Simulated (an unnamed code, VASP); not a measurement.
## Two plane-wave programs on Ru2C

```
Ru C
1.0
     0.00000    2.72163    2.72163
     2.72163    0.00000    2.72163
     2.72163    2.72163    0.00000
Ru C
2 1
Direct
  0.00000 0.00000 0.00000
  0.25000 0.25000 0.25000
  0.75000 0.75000 0.75000
```

Alike in both runs: functional PBE; k mesh 6 × 6 × 6; occupations gaussian, width 0.2 eV; no spin polarisation.

The unnamed code relaxed the structure, and its values are those at the end. VASP's run is a single point on that final structure, the one shown.

```csv
,VASP,unnamed code
version,VASP 6.6.1,unnamed code
potentials or method,"VASP PAW PBE potentials, release 64 (Ru_pv, C)","scalar-relativistic, plane waves, PAW"
plane-wave cutoff (eV),600,420
valence electrons in the cell,32,36
```

|  | VASP | unnamed code | unnamed code less VASP |
| --- | --- | --- | --- |
| gap on the k mesh at the Fermi level (eV) | none | none | - |
| pressure (GPa) | -0.2 | -0.5 | -0.31 |

A gap of «none» marks a metal or a gap that the smearing closes. The functional is the same, so the differences come from potentials, cutoffs and numerics. VASP's potentials hold 32 valence electrons a cell and the unnamed code's 36, so a difference there can come from the potentials and not from the codes.

How long it took:

|  | unnamed code | VASP |
| --- | --- | --- |
| wall time | 12 s | not given |
| run on | 1 thread | 1 core |
| processor | Intel Xeon Platinum 8259CL (Skylake/Cascade Lake) | Intel Xeon 8259CL |
| launch command | `dft run input.yaml --threads 1 --pin off --max-ram 2560MiB --backend cpu --events-out ev --progress --plain --runs-dir out` | `mpirun -np 1 vasp_std > vasp.out` |

Each time is that of a single run on a host shared with other jobs, which can slow it. The unnamed code's time covers its whole relaxation, of 4 steps. The unnamed code was a development build. These times show the scale of the cost.
